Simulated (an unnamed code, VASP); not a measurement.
Two plane-wave programs on PbSO

```
Pb O S
1.0
     3.60086    0.00000    0.00000
    -1.80043    3.18081    0.00000
     0.00000    0.00000   29.36589
Pb O S
1 1 1
Direct
  0.99894 0.99788 0.31376
  0.33518 0.67036 0.34535
  0.66588 0.33176 0.26033
```

Change from the starting cell: uniaxial_y strain +2.0%.

Alike in both runs: task single point; functional HSE06; k mesh 6 × 6 × 1; no spin polarisation.

|  | VASP | unnamed code |
| --- | --- | --- |
| version | VASP 6.6.1 | unnamed code |
| potentials or method | VASP PAW PBE potentials, release 64 (Pb_d, O, S) | plane waves, PAW |
| plane-wave cutoff (eV) | 520 | 420 |
| occupations | gaussian, width 0.01 eV | fixed |
| valence electrons in the cell | 26 | 26 |

VASP gave:

```
gap on the k mesh at the Fermi level (eV) : 0.89
rms of the force components (eV/Å)        : 0.133
```

Q: Which values does the unnamed code return?

A: gap on the k mesh at the Fermi level (eV): 0.90; rms of the force components (eV/Å): 0.130.

Atom by atom the forces differ by 0.019 eV/Å (rms over components). The unnamed code's warnings: stress exchange threshold loose, stress scf threshold loose.

Neither program's run includes spin-orbit coupling.

Cost of the runs:

- unnamed code: 7.0 min of wall time on 4 threads of an Intel Xeon at 2.5 GHz (Skylake/Cascade Lake), started by `dft run input.yaml --threads 4 --pin off --max-ram 5529MiB --backend cpu --events-out ev --progress --plain --runs-dir out`.

Each time is that of a single run on a shared host, so it is rough. A run may also have computed things that aren't shown. The unnamed code was a development build.
